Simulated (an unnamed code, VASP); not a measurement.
# One calculation of ZrN, two programs

```
CELL_PARAMETERS angstrom
0.00000 2.15443 2.15443
2.15443 0.00000 2.15443
2.15443 2.15443 0.00000
ATOMIC_POSITIONS crystal
Zr 0.00000 0.00000 0.00000
N 0.50000 0.50000 0.50000
```

Alike in both runs: task relaxation of cell and atoms; functional PBE; k mesh 16 × 16 × 16; occupations fermi-dirac, width 0.08 eV; no spin polarisation.

|  | VASP | unnamed code |
| --- | --- | --- |
| version | VASP 6.6.1 | unnamed code |
| potentials or method | VASP PAW PBE potentials, release 64 (Zr_sv, N) | PAW with the unnamed code's default frozen-core files, scalar-relativistic |
| plane-wave cutoff (eV) | 600 | 420 |
| valence electrons in the cell | 17 | 17 |

|  | VASP | unnamed code | unnamed code less VASP |
| --- | --- | --- | --- |
| relaxed volume (Å³/atom) | 12.14 | 12.13 | -0.011 |
| relaxed length of the cell vector where the two differ most in proportion (Å) | 3.250 | 3.249 | -0.0010 |

Noted on VASP's run: the volume moved by over 15 %.

How long it took:

|  | VASP | unnamed code |
| --- | --- | --- |
| wall time | not given | 14 s |
| run on | 1 core | 1 thread |
| processor | Intel Xeon 6975P-C (Granite Rapids) | Intel Xeon Platinum 8488C (Sapphire Rapids) |
| launch command | `mpirun -np 1 vasp_std > vasp.out` | `dft run input.yaml --threads 1 --pin off --max-ram 3584MiB --backend cpu --events-out ev --progress --plain --runs-dir out` |

Each run was timed once on a host shared with other jobs, which can slow it. The unnamed code's time covers its whole relaxation, of 9 steps. The unnamed code was a development build. These times show the scale of the cost.
